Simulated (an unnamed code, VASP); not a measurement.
## Zn2SnO3: VASP beside the unnamed code

INCAR

```
SYSTEM = Zn2SnO3
ALGO = Normal
EDIFF = 1E-6
EDIFFG = -0.08
ENCUT = 600
GGA = PE
IBRION = 2
ISIF = 3
ISMEAR = 0
LASPH = .TRUE.
LCHARG = .FALSE.
LREAL = .FALSE.
LWAVE = .FALSE.
NELM = 100
NSW = 36
PREC = Accurate
SIGMA = 0.15
```

The input KPOINTS:

```
k-points
0
G
  5 5 5
  0 0 0
```

The input POSCAR:

```
Zn2SnO3
1.0
   -1.6800000000      1.6800000000      7.1250000000
    1.6800000000     -1.6800000000      7.1250000000
    1.6800000000      1.6800000000     -7.1250000000
Zn Sn O
2 1 3
Direct
    0.6667000000      0.6667000000      0.0000000000
    0.3333000000      0.3333000000      0.0000000000
    0.0000000000      0.0000000000      0.0000000000
    0.7500000000      0.2500000000      0.5000000000
    0.0833000000      0.5833000000      0.5000000000
    0.4167000000      0.9167000000      0.5000000000
```

Input for the unnamed code:

```yaml
crystal:
  lattice:
    - [-1.68, 1.68, 7.125]
    - [1.68, -1.68, 7.125]
    - [1.68, 1.68, -7.125]
  atoms:
    - { symbol: Zn, position: [0.6667, 0.6667, 0.0] }
    - { symbol: Zn, position: [0.3333, 0.3333, 0.0] }
    - { symbol: Sn, position: [0.0, 0.0, 0.0] }
    - { symbol: O, position: [0.75, 0.25, 0.5] }
    - { symbol: O, position: [0.0833, 0.5833, 0.5] }
    - { symbol: O, position: [0.4167, 0.9167, 0.5] }
basis:
  ecutwfc: 420
kpoints:
  mp_grid: { grid: [5, 5, 5] }
hamiltonian:
  xc: pbe
scf:
  occupations: { method: gaussian, width: 0.15 }
  lower_state_search: "off"
output:
  forces: true
  stress: true
  eigenvalues: true
relax:
  adjacent_minimum: "off"
  f_tol: 0.08
  max_steps: 16
  cell: { stress_tol: 0.8 }
```

Alike in both runs: task relaxation of cell and atoms; functional PBE; k mesh 5 × 5 × 5; occupations gaussian, width 0.15 eV; no spin polarisation.

|  | VASP | unnamed code |
| --- | --- | --- |
| version | VASP 6.6.1 | unnamed code |
| potentials or method | VASP PAW PBE potentials, release 64 (Zn, Sn_d, O) | scalar-relativistic, plane waves, PAW |
| plane-wave cutoff (eV) | 600 | 420 |
| valence electrons in the cell | 56 | 56 |

The unnamed code gave:

| Property | Result |
| --- | --- |
| gap on the k mesh at the Fermi level, each at its own relaxed structure (eV) | none |
| relaxed volume (Å³/atom) | 14.44 |
| relaxed length of the cell vector where the two differ most in proportion (Å) | 7.765 |

Question: What did VASP give for the same quantities?

Answer: gap on the k mesh at the Fermi level, each at its own relaxed structure (eV): none; relaxed volume (Å³/atom): 14.54; relaxed length of the cell vector where the two differ most in proportion (Å): 7.692.

A gap of «none» marks a metal or a gap that the smearing closes.

The k mesh is coarse, so the values compare programs but aren't converged.

How long it took:

- unnamed code: 35 s of wall time on 1 thread of an Intel Xeon at 2.7 GHz, started by `dft run input.yaml --threads 1 --pin off --max-ram 2560MiB --backend cpu --events-out ev --progress --plain --runs-dir out`.

Each time is that of a single run on a host shared with other jobs, which can slow it. The unnamed code's time covers its whole relaxation, of 6 steps. The unnamed code was a development build. These times show the scale of the cost.
